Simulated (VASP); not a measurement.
# Cd (Fm-3m) in VASP: notebook

Cd is run at these levels: PBE; tasks: single point, relaxation of cell and atoms.

Program: VASP 6.6.1. These are calculated values, not measurements. Logs are shortened: lines on timing, memory, paths and dates and some standing lists are left out, and cuts for length are marked.

## Step 1: The cell of the first run

It takes space group Fm-3m (No. 225, cubic). Conventional cell: a = 4.507 Å, b = 4.507 Å, c = 4.507 Å, α = 90.00°, β = 90.00°, γ = 90.00°. Within 4.2 Å of Cd (site symmetry m-3m) lie 12 Cd at 3.19 Å.

This isn't the form of Cd at room conditions, which is hcp.

## Step 2: Single point, PBE

The input, INCAR:

```
SYSTEM = Cd
PREC     = Accurate       ! precision mode
ENCUT    = 520            ! plane-wave cutoff, eV
EDIFF    = 1E-7           ! SCF threshold, eV
ISMEAR   = 0              ! smearing method
SIGMA    = 0.1            ! smearing width, eV
LREAL    = .FALSE.        ! projectors in reciprocal space
LASPH    = .TRUE.         ! aspherical terms in the spheres
NELM     = 60             ! most SCF steps
ALGO     = Fast           ! electronic algorithm
ISIF     = 2              ! what is computed and relaxed
LWAVE    = .FALSE.        ! write WAVECAR
LCHARG   = .FALSE.        ! write CHGCAR
GGA      = PE             ! functional
NBANDS   = 12             ! bands
```

The input, KPOINTS:

```
Automatic mesh
0
G
  16 16 16
  0 0 0
```

The input, POSCAR:

```
Cd
1.0
    0.0000000000      2.2536089896      2.2536089896
    2.2536089896      0.0000000000      2.2536089896
    2.2536089896      2.2536089896      0.0000000000
Cd
1
Direct
    0.0000000000      0.0000000000      0.0000000000
```

Potentials or basis: VASP PAW PBE potentials, release 64 (Cd).

The run is started by

```sh
$ cat potpaw_PBE.64/Cd/POTCAR > POTCAR
$ mpirun -np 1 vasp_std > vasp.out
```

OUTCAR:

```text
SYSTEM = Cd
   PREC = Accurate
   ENCUT = 520
   EDIFF = 1E-7
   ISMEAR = 0
   LREAL = .FALSE.
   LASPH = .TRUE.
   NELM = 60
   ISIF = 2
   GGA = PE

 ion  position               nearest neighbor table
   1  0.000  0.000  0.000-

  LATTYP: Found a face centered cubic cell.
 ALAT       =     4.5072179792

  Lattice vectors:

 A1 = (   0.0000000000,   2.2536089896,   2.2536089896)
 A2 = (   2.2536089896,   0.0000000000,   2.2536089896)
 A3 = (   2.2536089896,   2.2536089896,   0.0000000000)

Analysis of symmetry for initial positions (statically):
=====================================================================
 Subroutine PRICEL returns:
 Original cell was already a primitive cell.

 Routine SETGRP: Setting up the symmetry group for a
 face centered cubic supercell.

 Subroutine GETGRP returns: Found 48 space group operations
 (whereof 48 operations were pure point group operations)
 out of a pool of 48 trial point group operations.

The static configuration has the point symmetry O_h .

Analysis of symmetry for dynamics (positions and initial velocities):
=====================================================================
 Subroutine PRICEL returns:
 Original cell was already a primitive cell.

 Routine SETGRP: Setting up the symmetry group for a
 face centered cubic supercell.

 Subroutine GETGRP returns: Found 48 space group operations
 (whereof 48 operations were pure point group operations)
 out of a pool of 48 trial point group operations.

The dynamic configuration has the point symmetry O_h .

 Subroutine INISYM returns: Found 48 space group operations
 (whereof 48 operations are pure point group operations),
 and found     1 'primitive' translations

----------------------------------------------------------------------------------------

                                     Primitive cell

  volume of cell :      22.8910

  direct lattice vectors                    reciprocal lattice vectors
     0.000000000  2.253608990  2.253608990    -0.221866350  0.221866350  0.221866350
     2.253608990  0.000000000  2.253608990     0.221866350 -0.221866350  0.221866350
     2.253608990  2.253608990  0.000000000     0.221866350  0.221866350 -0.221866350

  length of vectors
     3.187084397  3.187084397  3.187084397     0.384283790  0.384283790  0.384283790

  position of ions in fractional coordinates (direct lattice)
     0.000000000  0.000000000  0.000000000

  ion indices of the primitive-cell ions
   primitive index   ion index
                 1           1

----------------------------------------------------------------------------------------

 KPOINTS: Automatic mesh

Automatic generation of k-mesh.
 Grid dimensions read from file:
 generate k-points for:   16   16   16

 Generating k-lattice:

  Cartesian coordinates                     Fractional coordinates (reciprocal lattice)
    -0.013866647  0.013866647  0.013866647     0.062500000  0.000000000  0.000000000
     0.013866647 -0.013866647  0.013866647     0.000000000  0.062500000  0.000000000
     0.013866647  0.013866647 -0.013866647     0.000000000  0.000000000  0.062500000

  Length of vectors
     0.024017737  0.024017737  0.024017737

  Shift w.r.t. Gamma in fractional coordinates (k-lattice)
     0.000000000  0.000000000  0.000000000

 Subroutine IBZKPT returns following result:
 ===========================================

 Found    145 irreducible k-points:

 Following reciprocal coordinates:
            Coordinates               Weight
  0.000000  0.000000  0.000000      1.000000
  0.062500  0.000000  0.000000      8.000000
  0.125000  0.000000  0.000000      8.000000
  0.187500  0.000000  0.000000      8.000000
  0.250000  0.000000  0.000000      8.000000
  0.312500  0.000000  0.000000      8.000000
[... 16 lines left out ...]
 -0.125000  0.062500  0.000000     24.000000
 -0.062500  0.062500  0.000000     12.000000
 [... further k-points ...]
   k-points           NKPTS =    145   k-points in BZ     NKDIM =    145   number of bands    NBANDS=     12
   number of dos      NEDOS =    301   number of ions     NIONS =      1
   total plane-waves  NPLWV =  13824
   dimension x,y,z NGX =    24 NGY =   24 NGZ =   24
   dimension x,y,z NGXF=    48 NGYF=   48 NGZF=   48
   ions per type =               1
   NGX,Y,Z   is equivalent  to a cutoff of  12.52, 12.52, 12.52 a.u.
   NGXF,Y,Z  is equivalent  to a cutoff of  25.04, 25.04, 25.04 a.u.
 SYSTEM =  Cd
   PREC   = accura    normal or accurate (medium, high low for compatibility)
   ISTART =      0    job   : 0-new  1-cont  2-samecut
   ICHARG =      2    charge: 1-file 2-atom 10-const
   ISPIN  =      1    spin polarized calculation?
   LNONCOLLINEAR =      F non collinear calculations
   LSORBIT =      F    spin-orbit coupling
   LASPH  =      T    aspherical Exc in radial PAW
   ENCUT  =  520.0 eV  38.22 Ry    6.18 a.u.   5.93  5.93  5.93*2*pi/ulx,y,z
   NELM   =     60;   NELMIN=  2; NELMDL= -5     # of ELM steps
   EDIFF  = 0.1E-06   stopping-criterion for ELM
   LREAL  =      F    real-space projection
   EDIFFG = 0.1E-05   stopping-criterion for IOM
   NSW    =      0    number of steps for IOM
   IBRION =     -1    ionic relax: 0-MD 1-quasi-New 2-CG
   NFREE  =      0    steps in history (QN), initial steepest desc. (CG)
   ISIF   =      2    stress and relaxation
   ISYM   =      2    0-nonsym 1-usesym 2-fastsym
   POTIM  = 0.5000    time-step for ionic-motion
   TEBEG  =    0.0;   TEEND  =   0.0 temperature during run
   PSTRESS=    0.0 pullay stress
   NELECT =      12.0000    total number of electrons
   NUPDOWN=      -1.0000    fix difference up-down
   EMIN   =  10.00;   EMAX   =-10.00  energy-range for DOS
   EFERMI =   0.00;   METHOD = LEGACY
   ISMEAR =     0;   SIGMA  =   0.10  broadening in eV -4-tet -1-fermi 0-gaus
   EFERMI_NEDOS =   21; number of points for ismear=-14 and -15
   IALGO  =     68    algorithm
   IMIX   =      4    mixing-type and parameters
     AMIX     =   0.40;   BMIX     =  1.00
     AMIX_MAG =   1.60;   BMIX_MAG =  1.00
  volume/ion in A,a.u.               =      22.89       154.48
  Fermi-wavevector in a.u.,A,eV,Ry     =   1.320018  2.494473 23.707455  1.742449
  Thomas-Fermi vector in A             =   2.449875
   LORBIT       =      0    0 simple, 1 ext, 2 COOP (PROOUT), +10 PAW based schemes
   GGA     = PE    functional components
   LHFCALC =     F    Hartree Fock is set to
   AEXX    =    0.0000 exact exchange contribution
   IVDW    =     0    specifies the selected vdW correction
   LEPSILON=     F    determine dielectric tensor
   LRPA    =     F    only Hartree local field effects (RPA)
 non-spin polarized calculation
 RMM-DIIS sequential band-by-band and
 Gauss-broadening in eV      SIGMA  =   0.10
  energy-cutoff  :      520.00
  volume of cell :       22.89
 maximum number of plane-waves:       636
   NGX = 11   NGY = 11   NGZ = 11

 number of electron      11.9999992 magnetization

 Free energy of the ion-electron system (eV)
  ---------------------------------------------------
  ext. energy  EPLUGINS =         0.00000000
  ---------------------------------------------------
  free energy    TOTEN  =        -0.73768589 eV

  energy without entropy =       -0.73513224  energy(sigma->0) =       -0.73640907

 E-fermi :   2.4949     XC(G=0): -10.7362

 val. band max:        2.4933512545   @ k =   0.4375   0.0000   0.0000
 cond. band min:       2.5656586284   @ k =  -0.3125   0.3750   0.1250
 fundamental gap:      0.0723073739
 Fermi energy:         2.4949385418

 k-point     1 :       0.0000    0.0000    0.0000
  band No.  band energies     occupation
      1      -6.5110      2.00000
      2      -6.5110      2.00000
      3      -6.5110      2.00000
      4      -6.1028      2.00000
      5      -6.1028      2.00000
      6      -5.9387      2.00000
      7      16.2274      0.00000
      8      16.9822      0.00000
      9      16.9822      0.00000
     10      16.9822      0.00000
     11      20.2828      0.00000
     12      20.2828      0.00000

 k-point     2 :       0.0625    0.0000    0.0000
  band No.  band energies     occupation
      1      -6.5201      2.00000
      2      -6.4960      2.00000
      3      -6.4960      2.00000
      4      -6.1064      2.00000
      5      -6.1064      2.00000
      6      -5.8405      2.00000
      7      15.4157      0.00000
      8      16.4297      0.00000
      9      16.8146      0.00000
     10      16.8146      0.00000
     11      20.5697      0.00000
     12      20.5711      0.00000

 k-point     3 :       0.1250    0.0000    0.0000
  band No.  band energies     occupation
      1      -6.5582      2.00000
      2      -6.4590      2.00000
      3      -6.4590      2.00000
      4      -6.1101      2.00000
      5      -6.1101      2.00000
      6      -5.5326      2.00000
      7      13.1718      0.00000
      8      16.3875      0.00000
      9      16.4303      0.00000
     10      16.4303      0.00000
     11      20.6862      0.00000
     12      21.2596      0.00000
[... 286 lines left out ...]
 k-point    23 :      -0.1250    0.0625    0.0000
  band No.  band energies     occupation
      1      -6.5721      2.00000
      2      -6.4423      2.00000
      3      -6.4343      2.00000
      4      -6.1493      2.00000
      5      -6.0899      2.00000
      6      -5.2794      2.00000
      7      12.4587      0.00000
      8      14.2394      0.00000
      9      17.0302      0.00000
     10      17.3932      0.00000
     11      19.7220      0.00000
     12      20.7849      0.00000

 k-point    24 :      -0.0625    0.0625    0.0000
  band No.  band energies     occupation
      1      -6.5350      2.00000
      2      -6.4765      2.00000
      3      -6.4715      2.00000
      4      -6.1292      2.00000
      5      -6.0988      2.00000
      6      -5.6676      2.00000
      7      14.7451      0.00000
      8      14.8334      0.00000
      9      16.8280      0.00000
     10      17.3147      0.00000
     11      20.3296      0.00000
     12      20.3902      0.00000

 [... further k-points ...]
[... 5 lines left out ...]
  --------------------------------------------------------------------------------------
  -------------------------------------------------------------------------------------
  Total        0.0380310      0.0380310      0.0380310     -0.0000000      0.0000000      0.0000000
  in kB        2.6618475      2.6618475      2.6618475     -0.0000000      0.0000000      0.0000000
  external PRESSURE =       2.6618475 kB  Pullay stress =       0.0000000 kB

 VOLUME and BASIS-vectors are now :
 -----------------------------------------------------------------------------
  energy-cutoff  :      520.00
  volume of cell :       22.89
      direct lattice vectors                 reciprocal lattice vectors
     0.000000000  2.253608990  2.253608990    -0.221866350  0.221866350  0.221866350
     2.253608990  0.000000000  2.253608990     0.221866350 -0.221866350  0.221866350
     2.253608990  2.253608990  0.000000000     0.221866350  0.221866350 -0.221866350

 POSITION                                       TOTAL-FORCE (eV/Angst)
 -----------------------------------------------------------------------------------
      0.00000      0.00000      0.00000        -0.000000      0.000000      0.000000
 -----------------------------------------------------------------------------------
    total drift:                               -0.000000     -0.000000     -0.000000

  FREE ENERGIE OF THE ION-ELECTRON SYSTEM (eV)
  ---------------------------------------------------
  free  energy   TOTEN  =        -0.7376858884 eV

  energy  without entropy=       -0.7351322439  energy(sigma->0) =       -0.73640907
```

Run time: 17 s. Hardware: 1 thread of AMD EPYC 9R45 (Zen 5), shared host; peak memory 0.13 GiB.

What came out:

| Item | Value |
| --- | --- |
| Free energy | -0.7377 eV |
| Pressure | 0.3 GPa |
| Band gap on the k mesh | zero (bands 6 and 7 overlap by 3.24 eV) |

## Step 3: Relaxation of cell and atoms, PBE

This run uses another cell than the first one, of 22.79 Å³/atom.

The input, INCAR:

```
PREC = Accurate
ENCUT = 600
EDIFF = 1E-6
ISMEAR = 0
SIGMA = 0.1
LREAL = False
LASPH = True
NELM = 100
ALGO = Normal
ISIF = 3
LWAVE = False
LCHARG = False
GGA = PE
IBRION = 2
NSW = 80
EDIFFG = -0.01
```

The input, KPOINTS:

```
regular mesh
0
Gamma
  16 16 16
```

The input, POSCAR:

```
Cd
1.0
    0.0000000000      2.2501483733      2.2501483733
    2.2501483733      0.0000000000      2.2501483733
    2.2501483733      2.2501483733      0.0000000000
Cd
1
Direct
    0.0000000000      0.0000000000      0.0000000000
```

Potentials or basis: VASP PAW PBE potentials, release 64 (Cd).

The run is started by

```sh
$ cat potpaw_PBE.64/Cd/POTCAR > POTCAR
$ mpirun -np 1 vasp_std > vasp.out
```

It took 27 s on 1 thread of AMD EPYC 9R45 (Zen 5), shared host; peak memory 0.16 GiB.

It converged, with:

```yaml
Free_energy: -0.7373 eV
Relaxed_volume: 22.96 Å³/atom
Relaxed_cell: a = 3.190 Å, b = 3.190 Å, c = 3.190 Å, α = 60.00°, β = 60.00°, γ = 60.00°
Space_group_after_relaxing_to_0.1_Å: Fm-3m (No. 225)
Energy_gained_by_relaxing: 0.2 meV/atom
Ionic_steps: 2
Pressure_after_relaxing: 0.1 GPa
Band_gap_on_the_k_mesh: zero (bands 6 and 7 overlap by 3.23 eV)
```

Step by step:
| step | energy change (eV) | largest force (eV/Å) | pressure (GPa) | volume (Å³) |
| --- | --- | --- | --- | --- |
| 1 | 0.0000 | 0.0000 | 0.36 | 22.79 |
| 2 | -0.0002 | 0.0000 | 0.06 | 22.96 |

Final structure:
```
CELL_PARAMETERS angstrom
0.00000 2.25574 2.25574
2.25574 0.00000 2.25574
2.25574 2.25574 0.00000
ATOMIC_POSITIONS crystal
Cd 0.00000 0.00000 0.00000
```

Levels at points of the mesh, in eV from the Fermi level:
| k point | band 2 | band 3 | band 4 | band 5 | band 6 | band 7 | band 8 | band 9 | band 10 |
| --- | --- | --- | --- | --- | --- | --- | --- | --- | --- |
| (0.00, 0.00, 0.00) | -9.00 | -9.00 | -8.59 | -8.59 | -8.41 | 13.72 | 14.46 | 14.46 | 14.46 |
| (0.50, 0.00, 0.00) | -8.99 | -8.99 | -8.26 | -8.26 | -2.12 | -1.39 | 12.10 | 12.10 | 12.84 |
| (0.50, 0.50, 0.00) | -9.49 | -8.28 | -8.17 | -8.17 | -0.67 | 1.21 | 6.63 | 6.63 | 10.69 |

The gap in the log of VASP goes by the Fermi energy; the results here count the filled bands.